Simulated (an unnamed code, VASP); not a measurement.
# In in VASP and in the unnamed code

Contents of POSCAR:

```
In
1.0
   -1.6132721720      1.6132721720      2.4677168268
    1.6132721720     -1.6132721720      2.4677168268
    1.6132721720      1.6132721720     -2.4677168268
In
1
Direct
    0.0000000000      0.0000000000      0.0000000000
```

The input INCAR.step1:

```
SYSTEM = In
ALGO     = Normal         ! electronic algorithm
EDIFF    = 1E-4           ! SCF threshold, eV
ENCUT    = 520            ! plane-wave cutoff, eV
GGA      = PE             ! functional
ISMEAR   = -1             ! smearing method
LASPH    = .TRUE.         ! aspherical terms in the spheres
LCHARG   = .FALSE.        ! write CHGCAR
LREAL    = .FALSE.        ! projectors in reciprocal space
LWAVE    = .TRUE.         ! write WAVECAR
NBANDS   = 12             ! bands
NELM     = 80             ! most SCF steps
PREC     = Accurate       ! precision mode
SIGMA    = 0.03           ! smearing width, eV
```

The input INCAR.step2:

```
SYSTEM = In
ALGO     = Normal         ! electronic algorithm
EDIFF    = 1E-8           ! SCF threshold, eV
ENCUT    = 520            ! plane-wave cutoff, eV
ISIF     = 2              ! what is computed and relaxed
ISMEAR   = -1             ! smearing method
ISTART   = 1            
LASPH    = .TRUE.         ! aspherical terms in the spheres
LCHARG   = .FALSE.        ! write CHGCAR
LEFG     = .TRUE.       
LMIXTAU  = .TRUE.       
LREAL    = .FALSE.        ! projectors in reciprocal space
LWAVE    = .FALSE.        ! write WAVECAR
METAGGA  = R2SCAN         ! meta-GGA
NBANDS   = 12             ! bands
NELM     = 80             ! most SCF steps
PREC     = Accurate       ! precision mode
SIGMA    = 0.03           ! smearing width, eV
```

Contents of KPOINTS:

```
k-points
0
G
  14 14 14
  0 0 0
```

Input for the unnamed code:

```yaml
crystal:
  lattice:
    - [-1.613272172, 1.613272172, 2.4677168268]
    - [1.613272172, -1.613272172, 2.4677168268]
    - [1.613272172, 1.613272172, -2.4677168268]
  atoms:
    - { symbol: In, position: [0.0, 0.0, 0.0] }
kpoints:
  mp_grid: { grid: [14, 14, 14] }
scf:
  occupations: { method: fermi_dirac, width: 0.03 }
hamiltonian:
  xc: r2scan
  pseudopotentials: { kind: paw }
output:
  forces: true
  stress: true
  eigenvalues: true
  efg: { contact_densities: true }
```

Change from the starting cell: volume scaled by 0.97, PAW files.

Alike in both runs: task electric field gradients; functional r2SCAN; k mesh 14 × 14 × 14; occupations fermi-dirac, width 0.03 eV; no spin polarisation.

```csv
,VASP,unnamed code
version,VASP 6.6.1,unnamed code
potentials or method,"VASP PAW PBE potentials, release 64 (In_d)","PAW with the unnamed code's default frozen-core files, scalar-relativistic"
plane-wave cutoff (eV),520,500
valence electrons in the cell,13,13
```

```csv
,VASP,unnamed code,unnamed code less VASP
pressure (GPa),1.0,1.0,-0.04
"traceless stress, the component that is largest in VASP (GPa)",0.35,0.35,-0.002
size of Vzz on the site where it differs most (V/Å²),28.1,28.8,+0.75
```

VASP's potentials were made for PBE, not for r2SCAN.

Run times:

- unnamed code: 10 s of wall time on 1 thread of an Arm Neoverse V1, started by `dft run input.yaml --threads 1 --pin off --max-ram 2048MiB --backend cpu --events-out ev --progress --plain --runs-dir out`.

Each run was timed once on a host shared with other jobs, which can slow it. A time includes anything else that the run computed. The unnamed code was a development build. These times show the scale of the cost.
